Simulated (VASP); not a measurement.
# HBr in VASP: single point with PBE

Aim: the single point of HBr with PBE.

Everything below comes from runs of VASP 6.6.1. Logs are shortened: lines on timing, memory, paths and dates and some standing lists are left out, and cuts for length are marked.

## Step 1: The cell of the first run

The cell holds a slab with vacuum, 6 atoms: a = 3.913 Å, b = 4.088 Å, c = 24.409 Å, α = 90.00°, β = 90.00°, γ = 115.76°.

## Step 2: Single point, PBE

File POSCAR:

```
HBr
1.0
   -3.9134620000      0.0000000000      0.0000000000
    1.7770790000      3.6819870000      0.0000000000
    0.0000000000      0.0000000000    -24.4087682500
H Br
3 3
Direct
    0.0662560000      0.8784640000      0.6756301300
    0.4122200000      0.5740300000      0.5322493500
    0.7261030000      0.2120310000      0.3984331200
    0.7630290000      0.2329760000      0.6019783700
    0.0816620000      0.9174730000      0.4649706100
    0.4143600000      0.5627210000      0.3243698700
```

File INCAR.step1:

```
  ALGO = Normal
  DIPOL = 0.5 0.5 0.500
  EDIFF = 1E-6
  ENCUT = 400
  GGA = PE
  GGA_COMPAT = False
  IDIPOL = 3
  ISIF = 2
  ISMEAR = -1
  LASPH = True
  LCHARG = True
  LDIPOL = True
  LORBIT = 11
  LREAL = False
  LWAVE = False
  NBANDS = 21
  NEDOS = 2001
  NELM = 120
  NELMDL = -8
  PREC = Accurate
  SIGMA = 0.1
```

File KPOINTS.step1:

```
k-points
0
Gamma
  5 5 1
```

File INCAR.step2:

```
  ALGO = Normal
  DIPOL = 0.5 0.5 0.500
  EDIFF = 1E-6
  ENCUT = 400
  GGA = PE
  GGA_COMPAT = False
  ICHARG = 11
  IDIPOL = 3
  ISIF = 2
  ISMEAR = 0
  LASPH = True
  LCHARG = False
  LDIPOL = True
  LORBIT = 10
  LREAL = False
  LWAVE = False
  NEDOS = 1001
  NELM = 120
  NELMDL = -8
  PREC = Accurate
  SIGMA = 0.1
```

File KPOINTS.step2:

```
k-points
0
Gamma
  8 8 1
```

Potentials or basis: VASP PAW PBE potentials, release 64 (H, Br).

The run is started by

```
$ cat potpaw_PBE.64/H/POTCAR potpaw_PBE.64/Br/POTCAR > POTCAR
$ cp INCAR.step1 INCAR
$ cp KPOINTS.step1 KPOINTS
$ mpirun -np 1 vasp_std > vasp.out
$ cp INCAR.step2 INCAR
$ cp KPOINTS.step2 KPOINTS
$ mpirun -np 1 vasp_std > vasp.out
```

OUTCAR:

```text
EDIFF = 1E-6
   ENCUT = 400
   GGA = PE
   ICHARG = 11
   ISIF = 2
   ISMEAR = 0
   LASPH = True
   LORBIT = 10
   LREAL = False
   NELM = 120
   NELMDL = -8
   PREC = Accurate

 ion  position               nearest neighbor table
   1  0.066  0.878  0.676-
   2  0.412  0.574  0.532-
   3  0.726  0.212  0.398-
   4  0.763  0.233  0.602-
   5  0.082  0.917  0.465-
   6  0.414  0.563  0.324-

  LATTYP: Found a simple monoclinic cell.
 ALAT       =     3.9134620000
 B/A-ratio  =     6.2371292349
 C/A-ratio  =     1.0447023305
 COS(beta)  =    -0.4346633773

  Lattice vectors:

 A1 = (  -3.9134620000,   0.0000000000,   0.0000000000)
 A2 = (   0.0000000000,   0.0000000000,  24.4087682500)
 A3 = (   1.7770790000,   3.6819870000,   0.0000000000)

Analysis of symmetry for initial positions (statically):
=====================================================================
 Subroutine PRICEL returns:
 Original cell was already a primitive cell.

 Routine SETGRP: Setting up the symmetry group for a
 simple monoclinic supercell.

 Subroutine GETGRP returns: Found  1 space group operations
 (whereof  1 operations were pure point group operations)
 out of a pool of  4 trial point group operations.

The static configuration has the point symmetry C_1 .

Analysis of symmetry for dynamics (positions and initial velocities):
=====================================================================
 Subroutine PRICEL returns:
 Original cell was already a primitive cell.

 Routine SETGRP: Setting up the symmetry group for a
 simple monoclinic supercell.

 Subroutine GETGRP returns: Found  1 space group operations
 (whereof  1 operations were pure point group operations)
 out of a pool of  4 trial point group operations.

The dynamic configuration has the point symmetry C_1 .

 Subroutine INISYM returns: Found  1 space group operations
 (whereof  1 operations are pure point group operations),
 and found     1 'primitive' translations

----------------------------------------------------------------------------------------

                                     Primitive cell

  volume of cell :     351.7137

  direct lattice vectors                    reciprocal lattice vectors
    -3.913462000  0.000000000  0.000000000    -0.255528225  0.123328475  0.000000000
     1.777079000  3.681987000  0.000000000     0.000000000  0.271592485  0.000000000
     0.000000000  0.000000000-24.408768250     0.000000000  0.000000000 -0.040968884

  length of vectors
     3.913462000  4.088402872 24.408768250     0.283733302  0.271592485  0.040968884

  position of ions in fractional coordinates (direct lattice)
     0.066256000  0.878464000  0.675630130
     0.412220000  0.574030000  0.532249350
     0.726103000  0.212031000  0.398433120
     0.763029000  0.232976000  0.601978370
     0.081662000  0.917473000  0.464970610
     0.414360000  0.562721000  0.324369870

  ion indices of the primitive-cell ions
   primitive index   ion index
                 1           1
                 2           2
                 3           3
                 4           4
                 5           5
                 6           6

----------------------------------------------------------------------------------------

 KPOINTS: k-points

Automatic generation of k-mesh.
 Grid dimensions read from file:
 generate k-points for:    8    8    1

 Generating k-lattice:

  Cartesian coordinates                     Fractional coordinates (reciprocal lattice)
    -0.031941028  0.015416059  0.000000000     0.125000000  0.000000000  0.000000000
     0.000000000  0.033949061  0.000000000     0.000000000  0.125000000  0.000000000
     0.000000000  0.000000000 -0.040968884     0.000000000  0.000000000  1.000000000

  Length of vectors
     0.035466663  0.033949061  0.040968884

  Shift w.r.t. Gamma in fractional coordinates (k-lattice)
     0.000000000  0.000000000  0.000000000

 Subroutine IBZKPT returns following result:
 ===========================================

 Found     34 irreducible k-points:

 Following reciprocal coordinates:
            Coordinates               Weight
  0.000000  0.000000  0.000000      1.000000
  0.125000  0.000000  0.000000      2.000000
  0.250000  0.000000  0.000000      2.000000
  0.375000  0.000000  0.000000      2.000000
  0.500000  0.000000  0.000000      1.000000
  0.000000  0.125000  0.000000      2.000000
[... 16 lines left out ...]
  0.125000  0.375000  0.000000      2.000000
  0.250000  0.375000  0.000000      2.000000
 [... further k-points ...]
   k-points           NKPTS =     34   k-points in BZ     NKDIM =     34   number of bands    NBANDS=     16
   number of dos      NEDOS =   1001   number of ions     NIONS =      6
   total plane-waves  NPLWV = 125440
   dimension x,y,z NGX =    28 NGY =   28 NGZ =  160
   dimension x,y,z NGXF=    56 NGYF=   56 NGZF=  320
   ions per type =               3   3
   NGX,Y,Z   is equivalent  to a cutoff of  11.89, 11.39, 10.90 a.u.
   NGXF,Y,Z  is equivalent  to a cutoff of  23.79, 22.77, 21.79 a.u.
 SYSTEM =  unknown system
   PREC   = accura    normal or accurate (medium, high low for compatibility)
   ISTART =      0    job   : 0-new  1-cont  2-samecut
   ICHARG =     11    charge: 1-file 2-atom 10-const
   ISPIN  =      1    spin polarized calculation?
   LNONCOLLINEAR =      F non collinear calculations
   LSORBIT =      F    spin-orbit coupling
   LASPH  =      T    aspherical Exc in radial PAW
   ENCUT  =  400.0 eV  29.40 Ry    5.42 a.u.   6.38  6.67 39.80*2*pi/ulx,y,z
   NELM   =    120;   NELMIN=  2; NELMDL= -8     # of ELM steps
   EDIFF  = 0.1E-05   stopping-criterion for ELM
   LREAL  =      F    real-space projection
   EDIFFG = 0.1E-04   stopping-criterion for IOM
   NSW    =      0    number of steps for IOM
   IBRION =     -1    ionic relax: 0-MD 1-quasi-New 2-CG
   NFREE  =      0    steps in history (QN), initial steepest desc. (CG)
   ISIF   =      2    stress and relaxation
   ISYM   =      2    0-nonsym 1-usesym 2-fastsym
   POTIM  = 0.5000    time-step for ionic-motion
   TEBEG  =    0.0;   TEEND  =   0.0 temperature during run
   PSTRESS=    0.0 pullay stress
   NELECT =      24.0000    total number of electrons
   NUPDOWN=      -1.0000    fix difference up-down
   EMIN   =  10.00;   EMAX   =-10.00  energy-range for DOS
   EFERMI =   0.00;   METHOD = LEGACY
   ISMEAR =     0;   SIGMA  =   0.10  broadening in eV -4-tet -1-fermi 0-gaus
   EFERMI_NEDOS =   21; number of points for ismear=-14 and -15
   IALGO  =     38    algorithm
   IMIX   =      4    mixing-type and parameters
     AMIX     =   0.40;   BMIX     =  1.00
     AMIX_MAG =   1.60;   BMIX_MAG =  1.00
  volume/ion in A,a.u.               =      58.62       395.58
  Fermi-wavevector in a.u.,A,eV,Ry     =   0.668984  1.264196  6.089139  0.447539
  Thomas-Fermi vector in A             =   1.744061
   LORBIT       =     10    0 simple, 1 ext, 2 COOP (PROOUT), +10 PAW based schemes
   GGA     = PE    functional components
   LHFCALC =     F    Hartree Fock is set to
   AEXX    =    0.0000 exact exchange contribution
   IVDW    =     0    specifies the selected vdW correction
   LEPSILON=     F    determine dielectric tensor
   LRPA    =     F    only Hartree local field effects (RPA)
 non-spin polarized calculation
 Gauss-broadening in eV      SIGMA  =   0.10
  energy-cutoff  :      400.00
  volume of cell :      351.71
 maximum number of plane-waves:      6424
 NGX is ok and might be reduce to    28

 number of electron      24.0000001 magnetization

 dipolmoment           0.000000      0.000000      0.123188 electrons x Angstroem

 Free energy of the ion-electron system (eV)
  ---------------------------------------------------
  ext. energy  EPLUGINS =         0.00000000
  ---------------------------------------------------
  free energy    TOTEN  =        -6.88870078 eV

  energy without entropy =       -6.86269960  energy(sigma->0) =       -6.87570019

 E-fermi :  -4.7076     XC(G=0):  -3.5763

 val. band max:       -4.7190799921   @ k =   0.0000   0.3750   0.0000
 cond. band min:      -4.7061772034   @ k =   0.3750   0.0000   0.0000
 fundamental gap:      0.0129027888
 Fermi energy:        -4.7076278103

 k-point     1 :       0.0000    0.0000    0.0000
  band No.  band energies     occupation
      1     -18.2667      2.00000
      2     -18.0495      2.00000
      3     -17.6533      2.00000
      4      -7.7015      2.00000
      5      -6.8590      2.00000
      6      -5.8303      2.00000
[... 8 lines left out ...]
     15      -3.1530      0.00000
     16       1.0191      0.00000

 k-point     2 :       0.1250    0.0000    0.0000
  band No.  band energies     occupation
      1     -18.2337      2.00000
      2     -18.0212      2.00000
      3     -17.6270      2.00000
      4      -7.5937      2.00000
      5      -6.8558      2.00000
      6      -6.1547      2.00000
[... 8 lines left out ...]
     15      -3.2757      0.00000
     16       1.1886      0.00000
[... 387 lines left out ...]
      5      -7.0080      2.00000
      6      -6.5637      2.00000
[... 8 lines left out ...]
     15      -3.2868      0.00000
     16       2.3425      0.00000

 k-point    24 :       0.2500    0.3750    0.0000
  band No.  band energies     occupation
      1     -18.0276      2.00000
      2     -17.8493      2.00000
      3     -17.4667      2.00000
      4      -7.4183      2.00000
      5      -6.9998      2.00000
      6      -6.6915      2.00000
[... 8 lines left out ...]
     15      -3.5570      0.00000
     16       2.8498      0.00000

 [... further k-points ...]

------------------------ aborting loop because EDIFF is reached ----------------------------------------

 vacuum level on the upper side and lower side of the slab       (xc-potential included)        -0.906         0.604

  FORCE on cell =-STRESS in cart. coord.  units (eV):
  Direction    XX          YY          ZZ          XY          YZ          ZX
  --------------------------------------------------------------------------------------
  -------------------------------------------------------------------------------------
  Total       -4.3578839     -4.1664443     -5.6109892     -0.2710264     -1.1090648     -0.9003378
  in kB      -19.8516681    -18.9795945    -25.5599958     -1.2346189     -5.0521735     -4.1013499
  external PRESSURE =     -21.4637528 kB  Pullay stress =       0.0000000 kB

 VOLUME and BASIS-vectors are now :
 -----------------------------------------------------------------------------
  energy-cutoff  :      400.00
  volume of cell :      351.71
      direct lattice vectors                 reciprocal lattice vectors
    -3.913462000  0.000000000  0.000000000    -0.255528225  0.123328475  0.000000000
     1.777079000  3.681987000  0.000000000     0.000000000  0.271592485  0.000000000
     0.000000000  0.000000000-24.408768250     0.000000000  0.000000000 -0.040968884

 POSITION                                       TOTAL-FORCE (eV/Angst)
 -----------------------------------------------------------------------------------
      1.30181      3.23449    -16.49130         0.204007      0.065421      1.271910
     -0.59311      2.11357    -12.99155         0.098078     -0.036023      0.171422
     -2.46478      0.78070     -9.72526         0.084216     -0.235827      0.030831
     -2.57207      0.85781    -14.69355        -0.208464      0.069318     -0.674922
      1.31084      3.37812    -11.34936        -0.001777      0.219135     -0.072520
     -0.62158      2.07193     -7.91747        -0.176060     -0.082024     -0.726721
 -----------------------------------------------------------------------------------
    total drift:                                0.005277      0.001355      0.056575

  FREE ENERGIE OF THE ION-ELECTRON SYSTEM (eV)
  ---------------------------------------------------
  free  energy   TOTEN  =        -6.8887007848 eV

  energy  without entropy=       -6.8626996003  energy(sigma->0) =       -6.87570019

 vacuum level on the upper side and lower side of the slab         1.050         2.599

 total charge

# of ion       s       p       d       tot
------------------------------------------
    1        0.280   0.001   0.000   0.281
    2        0.274   0.002   0.000   0.276
    3        0.271   0.002   0.000   0.273
    4        1.633   3.003   0.004   4.640
    5        1.631   3.052   0.004   4.688
    6        1.631   3.127   0.002   4.759
--------------------------------------------------
tot          5.720   9.186   0.010  14.916
```

It took 3.4 min on 1 thread of Intel Xeon Platinum 8375C at 2.90GHz (Ice Lake), shared host; peak memory 0.37 GiB.

Results:

```yaml
Valence_electrons_inside_the_program's_atomic_spheres: H 0.28, 0.27 (each value once); Br 4.64, 4.69, 4.76
```
